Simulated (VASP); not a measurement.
# In4Ga4As7 (a cell with a defect) in VASP: single point with PBEsol

Aim: the single point of In4Ga4As7 (a cell with a defect) with PBEsol.

Everything below comes from runs of VASP 6.6.1. Logs are shortened: lines on timing, memory, paths and dates and some standing lists are left out, and cuts for length are marked.

## Step 1: The cell of the first run

The cell holds a defect, 15 atoms: a = 8.288 Å, b = 8.288 Å, c = 8.319 Å, α = 119.88°, β = 119.88°, γ = 90.00°.

## Step 2: Single point, PBEsol (atoms taken out, then relaxed in part)

The input, INCAR:

```
PREC = Accurate ; ENCUT = 400
EDIFF = 1E-6 ; ISMEAR = 0
SIGMA = 0.1 ; LREAL = F
LASPH = T ; NELM = 120
ALGO = Normal ; ISIF = 2
LWAVE = F ; LCHARG = F
GGA = PS ; NBANDS = 82
GGA_COMPAT = F
```

The input, KPOINTS:

```
regular mesh
0
Gamma
  4 4 4
```

The input, POSCAR:

```
In4Ga4As7
1.0
    0.0000000000      8.2882325158      0.0000000000
   -8.2882325158      0.0000000000      0.0000000000
    4.1441162579     -4.1441162579      5.9039978349
In Ga As
4 4 7
Direct
    0.2464239392      0.2567658471      0.5135316942
    0.7671077551      0.2567658471      0.5135316942
    0.2858669561      0.7334398566      0.4668797131
    0.6810127571      0.7334398566      0.4668797131
    0.7582914661      0.7478461471      0.0165829321
    0.2367686435      0.7705891303     -0.0264627130
    0.7582914661      0.2687367850      0.0165829321
    0.2367686435      0.2029481567     -0.0264627130
    0.8787147873      0.6420834326      0.7696022392
    0.3908874519      0.1275188066      0.7696022392
    0.8787147873      0.1275188066      0.7696022392
    0.3908874519      0.6420834326     -0.2303977608
    0.8831932595      0.6331932595      0.2663865191
    0.3772743112      0.1272743112      0.2545486225
    0.8646511777      0.1146511777      0.2293023554
```

Potentials or basis: VASP PAW PBE potentials, release 64 (In_d, Ga_d, As).

Launch:

```
$ cat potpaw_PBE.64/In_d/POTCAR potpaw_PBE.64/Ga_d/POTCAR potpaw_PBE.64/As/POTCAR > POTCAR
$ mpirun -np 1 vasp_std > vasp.out
```

OUTCAR:

```text
PREC = Accurate
   ENCUT = 400
   EDIFF = 1E-6
   ISMEAR = 0
   LREAL = F
   LASPH = T
   NELM = 120
   ISIF = 2
   GGA = PS

 ion  position               nearest neighbor table
   1  0.246  0.257  0.514-  15 2.60  10 2.62  12 2.62  14 2.64   2 3.97
   2  0.767  0.257  0.514-  15 2.60  11 2.62   9 2.62  14 2.64   1 3.97
   3  0.286  0.733  0.467-  10 2.72  12 2.72  13 2.77   4 3.28
   4  0.681  0.733  0.467-  11 2.72   9 2.72  13 2.77   3 3.28
   5  0.758  0.748  0.017-  13 2.47   9 2.50  12 2.50  15 2.50
   6  0.237  0.771  0.974-  14 2.44  12 2.45   9 2.45
   7  0.758  0.269  0.017-  13 2.47  11 2.50  10 2.50  15 2.50
   8  0.237  0.203  0.974-  14 2.44  11 2.45  10 2.45
   9  0.879  0.642  0.770-   6 2.45   5 2.50   2 2.62   4 2.72
  10  0.391  0.128  0.770-   8 2.45   7 2.50   1 2.62   3 2.72
  11  0.879  0.128  0.770-   8 2.45   7 2.50   2 2.62   4 2.72
  12  0.391  0.642  0.770-   6 2.45   5 2.50   1 2.62   3 2.72
  13  0.883  0.633  0.266-   7 2.47   5 2.47   4 2.77   3 2.77
  14  0.377  0.127  0.255-   6 2.44   8 2.44   1 2.64   2 2.64
  15  0.865  0.115  0.229-   5 2.50   7 2.50   2 2.60   1 2.60

  LATTYP: Found a body centered tetragonal cell.
 ALAT       =     8.2882325158
 C/A-ratio  =     1.4246699338

  Lattice vectors:

 A1 = (   4.1441162579,   4.1441162579,  -5.9039978349)
 A2 = (  -4.1441162579,  -4.1441162579,  -5.9039978349)
 A3 = (  -4.1441162579,   4.1441162579,   5.9039978349)

Analysis of symmetry for initial positions (statically):
=====================================================================
 Subroutine PRICEL returns:
 Original cell was already a primitive cell.

 Routine SETGRP: Setting up the symmetry group for a
 body centered tetragonal supercell.

 Subroutine GETGRP returns: Found  4 space group operations
 (whereof  2 operations were pure point group operations)
 out of a pool of 16 trial point group operations.

The static configuration has the point symmetry C_1h.
 The point group associated with its full space group is C_2v.

Analysis of symmetry for dynamics (positions and initial velocities):
=====================================================================
 Subroutine PRICEL returns:
 Original cell was already a primitive cell.

 Routine SETGRP: Setting up the symmetry group for a
 body centered tetragonal supercell.

 Subroutine GETGRP returns: Found  4 space group operations
 (whereof  2 operations were pure point group operations)
 out of a pool of 16 trial point group operations.

The dynamic configuration has the point symmetry C_1h.
[... 136 lines left out ...]
   IALGO  =     38    algorithm
   IMIX   =      4    mixing-type and parameters
     AMIX     =   0.40;   BMIX     =  1.00
     AMIX_MAG =   1.60;   BMIX_MAG =  1.00
  volume/ion in A,a.u.               =      27.04       182.46
  Fermi-wavevector in a.u.,A,eV,Ry     =   1.145662  2.164987 17.858203  1.312541
  Thomas-Fermi vector in A             =   2.282349
   LORBIT       =      0    0 simple, 1 ext, 2 COOP (PROOUT), +10 PAW based schemes
   GGA     = PS    functional components
   LHFCALC =     F    Hartree Fock is set to
   AEXX    =    0.0000 exact exchange contribution
   IVDW    =     0    specifies the selected vdW correction
   LEPSILON=     F    determine dielectric tensor
   LRPA    =     F    only Hartree local field effects (RPA)
 non-spin polarized calculation
 Gauss-broadening in eV      SIGMA  =   0.10
  energy-cutoff  :      400.00
  volume of cell :      405.57
 maximum number of plane-waves:      7391
   NGX = 27   NGY = 27   NGZ = 27

 number of electron     139.0000012 magnetization

 Free energy of the ion-electron system (eV)
  ---------------------------------------------------
  ext. energy  EPLUGINS =         0.00000000
  ---------------------------------------------------
  free energy    TOTEN  =       -62.72754766 eV

  energy without entropy =      -62.71575807  energy(sigma->0) =      -62.72165287

 E-fermi :   3.9643     XC(G=0):  -9.2312

 val. band max:        3.7795348044   @ k =   0.0000   0.5000   0.5000
 cond. band min:       3.9876573588   @ k =   0.0000  -0.2500   0.5000
 fundamental gap:      0.2081225544
 Fermi energy:         3.9643284095

 k-point     1 :       0.0000    0.0000    0.0000
  band No.  band energies     occupation
      1     -11.3782      2.00000
      2     -11.3554      2.00000
      3     -11.3436      2.00000
      4     -11.3206      2.00000
      5     -11.3191      2.00000
      6     -11.2974      2.00000
[... 1501 lines left out ...]
     80       7.8591      0.00000
     81       7.8776      0.00000
 [bands above 81 left out]

------------------------ aborting loop because EDIFF is reached ----------------------------------------

  FORCE on cell =-STRESS in cart. coord.  units (eV):
  Direction    XX          YY          ZZ          XY          YZ          ZX
  --------------------------------------------------------------------------------------
  -------------------------------------------------------------------------------------
  Total       -0.9662473     -7.5443774     -3.3407080      0.0000000      0.0000000      0.0000000
  in kB       -3.8170587    -29.8032718    -13.1971168      0.0000000      0.0000000      0.0000000
  external PRESSURE =     -15.6058158 kB  Pullay stress =       0.0000000 kB

 VOLUME and BASIS-vectors are now :
 -----------------------------------------------------------------------------
  energy-cutoff  :      400.00
  volume of cell :      405.57
      direct lattice vectors                 reciprocal lattice vectors
     0.000000000  8.288232516  0.000000000     0.000000000  0.120652986  0.084688378
    -8.288232516  0.000000000  0.000000000    -0.120652986  0.000000000  0.084688378
     4.144116258 -4.144116258  5.903997835     0.000000000  0.000000000  0.169376756

 POSITION                                       TOTAL-FORCE (eV/Angst)
 -----------------------------------------------------------------------------------
      0.00000     -0.08572      3.03189         0.000000      0.002411     -0.000583
      0.00000      4.22983      3.03189         0.000000     -0.002411     -0.000583
     -4.14412      0.43453      2.75646        -0.000000      0.006320     -0.004340
     -4.14412      3.70959      2.75646        -0.000000     -0.006320     -0.004340
     -6.12960      6.21617      0.09791        -0.002815     -0.000000     -0.003849
     -2.35237     -2.07206      5.74776         0.009576     -0.000000      0.005388
     -2.15863      6.21617      0.09791         0.002815     -0.000000     -0.003849
      2.35237     -2.07206      5.74776        -0.009576     -0.000000      0.005388
     -2.13242      4.09367      4.54373        -0.001398     -0.004895     -0.001709
      2.13242      0.05044      4.54373         0.001398      0.004895     -0.001709
      2.13242      4.09367      4.54373         0.001398     -0.004895     -0.001709
     -2.13242      0.05044      4.54373        -0.001398      0.004895     -0.001709
     -4.14412      6.21617      1.57275         0.000000     -0.000000      0.008897
      0.00000      2.07206      1.50285        -0.000000     -0.000000      0.007038
      0.00000      6.21617      1.35380         0.000000     -0.000000     -0.002333
 -----------------------------------------------------------------------------------
    total drift:                               -0.000010      0.000015      0.003152

  FREE ENERGIE OF THE ION-ELECTRON SYSTEM (eV)
  ---------------------------------------------------
  free  energy   TOTEN  =       -62.7275476633 eV

  energy  without entropy=      -62.7157580696  energy(sigma->0) =      -62.72165287
```

OSZICAR:

```text
N       E                     dE             d eps       ncg     rms          rms(c)
DAV:   1     0.136003710910E+04    0.13600E+04   -0.51861E+04  3008   0.180E+03
DAV:   2     0.195425756905E+03   -0.11646E+04   -0.11359E+04  3096   0.529E+02
DAV:   3    -0.418733877923E+02   -0.23730E+03   -0.22798E+03  3342   0.217E+02
DAV:   4    -0.636130363727E+02   -0.21740E+02   -0.21330E+02  3684   0.614E+01
DAV:   5    -0.645376447345E+02   -0.92461E+00   -0.91775E+00  4112   0.136E+01    0.111E+01
DAV:   6    -0.629097355392E+02    0.16279E+01   -0.31361E+00  4096   0.148E+01    0.515E+00
DAV:   7    -0.627416182898E+02    0.16812E+00   -0.17673E+00  4136   0.505E+00    0.173E+00
DAV:   8    -0.627283906970E+02    0.13228E-01   -0.29881E-01  3600   0.394E+00    0.806E-01
DAV:   9    -0.627269008699E+02    0.14898E-02   -0.28312E-02  3352   0.137E+00    0.471E-01
DAV:  10    -0.627273297944E+02   -0.42892E-03   -0.79364E-03  4736   0.424E-01    0.401E-01
DAV:  11    -0.627276219047E+02   -0.29211E-03   -0.10708E-03  3960   0.182E-01    0.807E-02
DAV:  12    -0.627275408730E+02    0.81032E-04   -0.27939E-04  3976   0.134E-01    0.872E-02
DAV:  13    -0.627275463920E+02   -0.55190E-05   -0.84012E-05  4040   0.345E-02    0.504E-02
DAV:  14    -0.627275482486E+02   -0.18566E-05   -0.12512E-05  3552   0.205E-02    0.191E-02
DAV:  15    -0.627275476633E+02    0.58534E-06   -0.25116E-06  2504   0.105E-02
   1 F= -.62727548E+02 E0= -.62721653E+02  d E =-.117896E-01
```

It took 15 min on 1 thread of Oxide Virtual Turin-like, shared host; peak memory 0.53 GiB.

Results:

```yaml
Free_energy: -62.7275 eV
Pressure: -1.6 GPa
Largest_force: 0.011 eV/Å
Band_gap_on_the_k_mesh: zero (an odd number of electrons rules out a gap without spin polarisation)
```

Forces in eV/Å, atoms in the order of the input:
```
In   0.000  0.002 -0.001
In   0.000 -0.002 -0.001
In   0.000  0.006 -0.004
In   0.000 -0.006 -0.004
Ga  -0.003  0.000 -0.004
Ga   0.010  0.000  0.005
Ga   0.003  0.000 -0.004
Ga  -0.010  0.000  0.005
As  -0.001 -0.005 -0.002
As   0.001  0.005 -0.002
As   0.001 -0.005 -0.002
As  -0.001  0.005 -0.002
As   0.000  0.000  0.009
As   0.000  0.000  0.007
As   0.000  0.000 -0.002
```

Caveat: the cell differs from its parent crystal (atoms taken out, then relaxed in part); the PAW data sets were made with another functional, which shifts forces and pressure a little; spin-orbit coupling is left out, which moves the levels of the heavy elements; an odd number of electrons without spin polarisation forces a metal; a magnetic or distorted state may lie lower.

The gap in the log of VASP goes by the Fermi energy; the results here count the filled bands.